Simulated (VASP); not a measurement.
A run of VASP 6.6.1:

Contents of INCAR:

```
SYSTEM = Na
PREC = Accurate
ENCUT = 520
EDIFF = 1E-6
ISMEAR = 0
SIGMA = 0.1
LREAL = .FALSE.
LASPH = .TRUE.
NELM = 100
ALGO = Normal
ISIF = 2
LWAVE = .FALSE.
LCHARG = .TRUE.
GGA = PS
LELF = .TRUE.
LVHAR = .TRUE.
NBANDS = 10
```

KPOINTS

```
Automatic mesh
0
G
  6 6 6
  0 0 0
```

Contents of POSCAR:

```
Na
1.0
    3.3818079441      0.0000000000      0.0000000000
    0.0000000000      3.3818079441      0.0000000000
    0.0000000000      0.0000000000      3.3818079441
Na
1
Direct
    0.0000000000      0.0000000000      0.0000000000
```

Potentials or basis: VASP PAW PBE potentials, release 64 (Na_pv).

The run is started by

```sh
$ cat potpaw_PBE.64/Na_pv/POTCAR > POTCAR
$ mpirun -np 1 vasp_std > vasp.out
```

Hardware: 1 thread of Intel(R) Xeon(R) 6975P-C (Granite Rapids), with other jobs on the host.

Task: How long does it take, and how much memory?

Result: It took 2.9 s on 1 thread of Intel(R) Xeon(R) 6975P-C (Granite Rapids), with other jobs on the host, peak memory 0.14 GiB. Counts: scf iterations 9, k points 20.
